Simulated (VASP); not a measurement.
A run of VASP 6.6.1:

The input INCAR:

```
SYSTEM = Cr2BO3F
PREC = Accurate
ENCUT = 520
EDIFF = 1E-6
ISMEAR = 1
SIGMA = 0.0162
LREAL = .False.
LASPH = .True.
NELM = 120
ALGO = Normal
ISIF = 2
LWAVE = .False.
LCHARG = .False.
GGA = RE
NBANDS = 65
GGA_COMPAT = .False.
```

Contents of KPOINTS:

```
Automatic mesh
0
Gamma
  4 3 3
  0 0 0
```

File POSCAR:

```
Cr2BO3F
1.0
    5.2573970000      0.6627740000     -0.4381160000
    0.1669780000      6.1178230000      0.7120820000
    0.4924770000     -0.7445780000      5.6774510000
B Cr O F
2 4 6 2
Direct
    0.0611010000      0.3264690000      0.3920050000
    0.2128890000      0.5057180000      0.0799440000
    0.6536070000      0.2666820000      0.1503370000
    0.0869800000      0.7606630000      0.4424110000
    0.7449480000      0.1410800000      0.6519000000
    0.5443890000      0.7913920000      0.1370600000
    0.5081890000      0.5157280000      0.8161840000
    0.8615650000      0.5359150000      0.9081320000
    0.5238620000      0.8080050000      0.6830030000
    0.4025220000      0.4263660000      0.5035820000
    0.7248570000      0.5417320000      0.4613680000
    0.2441600000      0.1376670000      0.8642430000
    0.1185350000      0.0400250000      0.1489640000
    0.3727950000      0.0914040000      0.3985940000
```

Potentials or basis: VASP PAW PBE potentials, release 64 (B, Cr_pv, O, F).

Launch:

```bash
$ cat potpaw_PBE.64/B/POTCAR potpaw_PBE.64/Cr_pv/POTCAR potpaw_PBE.64/O/POTCAR potpaw_PBE.64/F/POTCAR > POTCAR
$ mpirun -np 1 vasp_std > vasp.out
```

Hardware: 1 thread of Intel(R) Xeon(R) Platinum 8259CL CPU @ 2.50GHz (Skylake/Cascade Lake), on a shared host.

**Question.** Estimate the wall time of this run.

**Answer.** It took 15 min on 1 thread of Intel(R) Xeon(R) Platinum 8259CL CPU @ 2.50GHz (Skylake/Cascade Lake), on a shared host, peak memory 0.4 GiB. Counts: scf iterations 40, k points 19.
